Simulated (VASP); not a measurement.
A run of VASP 6.6.1 is set up as follows.

Contents of POSCAR:

```
ZnGeP2
1.0
   -2.7228410900      2.7228410900      5.3665597600
    2.7228410900     -2.7228410900      5.3665597600
    2.7228410900      2.7228410900     -5.3665597600
Zn Ge P
2 2 4
Direct
    0.0000000000      0.0000000000      0.0000000000
    0.7500000000      0.2500000000      0.5000000000
    0.5000000000      0.5000000000      0.0000000000
    0.2500000000      0.7500000000      0.5000000000
    0.3750000000      0.3791932700      0.5041932700
    0.6208067300      0.1250000000      0.9958067300
    0.8750000000      0.8708067300      0.4958067300
    0.1291932700      0.6250000000      0.0041932700
```

File INCAR.step1:

```
SYSTEM = ZnGeP2
PREC     = Accurate       ! precision mode
ENCUT    = 550            ! plane-wave cutoff, eV
ISMEAR   = -1             ! smearing method
SIGMA    = 0.02           ! smearing width, eV
LREAL    = .False.        ! projectors in reciprocal space
LASPH    = .True.         ! aspherical terms in the spheres
NELM     = 120            ! most SCF steps
NBANDS   = 46             ! bands
GGA      = PE             ! functional
ALGO     = Normal         ! electronic algorithm
EDIFF    = 1E-5           ! SCF threshold, eV
LWAVE    = .True.         ! write WAVECAR
LCHARG   = .False.        ! write CHGCAR
GGA_COMPAT= .False.
```

The input INCAR.step2:

```
SYSTEM = ZnGeP2
PREC     = Accurate       ! precision mode
ENCUT    = 550            ! plane-wave cutoff, eV
EDIFF    = 1E-6           ! SCF threshold, eV
ISMEAR   = -1             ! smearing method
SIGMA    = 0.02           ! smearing width, eV
LREAL    = .False.        ! projectors in reciprocal space
LASPH    = .True.         ! aspherical terms in the spheres
NELM     = 120            ! most SCF steps
ALGO     = Normal         ! electronic algorithm
ISIF     = 2              ! what is computed and relaxed
LWAVE    = .False.        ! write WAVECAR
LCHARG   = .False.        ! write CHGCAR
METAGGA  = R2SCAN         ! meta-GGA
LMIXTAU  = .True.       
NBANDS   = 46             ! bands
ISTART   = 1            
GGA_COMPAT= .False.
```

The input KPOINTS:

```
regular mesh
0
Gamma
  8 8 8
  0 0 0
```

Potentials or basis: VASP PAW PBE potentials, release 64 (Zn, Ge_d, P).

Command:

```bash
$ cat potpaw_PBE.64/Zn/POTCAR potpaw_PBE.64/Ge_d/POTCAR potpaw_PBE.64/P/POTCAR > POTCAR
$ cp INCAR.step1 INCAR
$ mpirun -np 1 vasp_std > vasp.out
$ cp INCAR.step2 INCAR
$ mpirun -np 1 vasp_std > vasp.out
```

Question: Estimate the largest force.

Answer: 0.012 eV/Å.

Question: Predict the band gap on the k mesh.

Answer: 1.50 eV (least direct gap 1.64 eV).

Forces on the atoms (eV/Å):
```
Zn   0.000  0.000  0.000
Zn   0.000  0.000  0.000
Ge   0.000  0.000  0.000
Ge   0.000  0.000  0.000
P    0.012  0.000  0.000
P    0.000 -0.012  0.000
P   -0.012  0.000  0.000
P    0.000  0.012  0.000
```

Caveat: the PAW data sets were made with another functional, which shifts forces and pressure a little. A k mesh can miss the band edges.

Time and hardware: the r2SCAN single point behind this (8 atoms in its input) took 26 min (wall time) on one MPI rank of Intel Xeon 6975P-C (Granite Rapids). The host was shared with other jobs.
